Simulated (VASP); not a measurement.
Wanted: the native input for a VASP 6.6.1 run.

```
Task                   : single point
Functional             : PBE
Potentials or basis    : VASP PAW PBE potentials, release 64 (C_h, H_h, F_h)
Cutoff                 : 1010 eV
k mesh                 : 1 × 1 × 1
Occupations            : fermi-dirac, width 0.02 eV
Spin                   : no spin polarisation
Dipole correction      : no
Further INCAR settings : LREAL = Auto; ALGO = Normal; EDIFF = 1e-06; NBANDS = 108
```

The structure of H2C3F4 lies in POSCAR:

```
H2C3F4
1.0
    9.4248930000      0.0000000000      0.0000000000
    0.0000000000      9.4248930000      0.0000000000
    0.0000000000      0.0000000000      9.4248930000
C H F
12 8 16
Direct
    0.2789018223      0.2248799492      0.6145245074
    0.1600870939      0.2217211551      0.6625604741
    0.6778886285      0.1210826912      0.0510672621
    0.5688789868      0.1166220394     -0.0171216177
    0.7383338334      0.5742917443      0.7736122623
    0.6641513202      0.5682172574      0.6691625890
    0.8920427444      0.2490004054      0.3594305441
    0.9461929298      0.1338824534      0.3747364890
    0.1965006060      0.6772452600      0.7116440683
    0.6173095104      0.6282455495      0.1991606493
    0.6100307541      0.9766894786      0.5252389893
    0.2250655453      0.3595257664      0.1179653601
    0.0536648776      0.2198222359      0.7030770749
    0.3836195461      0.2286443588      0.5702598932
    0.4722671182      0.1131878777     -0.0782075829
    0.7731970146      0.1251825279      0.1143442142
    0.5972902374      0.5642014718      0.5771256940
    0.8043826860      0.5798629790      0.8662216374
    0.9948464269      0.0321690269      0.3898310559
    0.8451648429      0.3518220472      0.3463297004
    0.3010626455      0.5823729049      0.7002586065
    0.1288701197      0.6885223199      0.5874936725
    0.1044526983      0.6350596395      0.8117852857
    0.2503903323      0.8036474327      0.7477754254
    0.7532981375      0.6248069758      0.2416448915
    0.5331158996      0.6372746979      0.3136723841
    0.5966206634      0.7404748958      0.1161981097
    0.5876436726      0.5094308062      0.1283247751
    0.6659684519      1.0523744523      0.6304645489
    0.7070594344      0.8858719458      0.4742849659
    0.4979759610      0.9034302793      0.5736450610
    0.5674163149      1.0637549317      0.4212126480
    0.1327297507      0.4640907582      0.1456183541
    0.3101238260      0.3415057685      0.2298036541
    0.1540467528      0.2392451067      0.0918462289
    0.3025978147      0.3940070096      0.0039954242
```

One way to write it, as run:

INCAR

```
ALGO     = Normal         # electronic algorithm
EDIFF    = 1E-6           # SCF threshold, eV
ENCUT    = 1010           # plane-wave cutoff, eV
GGA      = PE             # functional
GGA_COMPAT= F            
ISIF     = 2              # what is computed and relaxed
ISMEAR   = -1             # smearing method
LASPH    = T              # aspherical terms in the spheres
LCHARG   = T              # write CHGCAR
LELF     = T              # ELF
LREAL    = Auto         
LVHAR    = T            
LWAVE    = F              # write WAVECAR
NBANDS   = 108            # bands
NELM     = 120            # most SCF steps
PREC     = Accurate       # precision mode
SIGMA    = 0.02           # smearing width, eV
```

KPOINTS

```
k-points
0
Gamma
  1 1 1
```

Potentials or basis: VASP PAW PBE potentials, release 64 (C_h, H_h, F_h).

Launch:

```sh
$ cat potpaw_PBE.64/C_h/POTCAR potpaw_PBE.64/H_h/POTCAR potpaw_PBE.64/F_h/POTCAR > POTCAR
$ mpirun -np 1 vasp_gam > vasp.out
```

It gave:

| Property | Result |
| --- | --- |
| Pressure | -0.1 GPa |
| Largest force | 0.318 eV/Å |
| Band gap on the k mesh | 5.64 eV |

Caveat: the k points lie up to 0.67 Å⁻¹ apart.

Run time: 9.9 min on 1 thread of Intel(R) Xeon(R) 6975P-C (Granite Rapids), with other jobs on the host, peak memory 1.6 GiB.
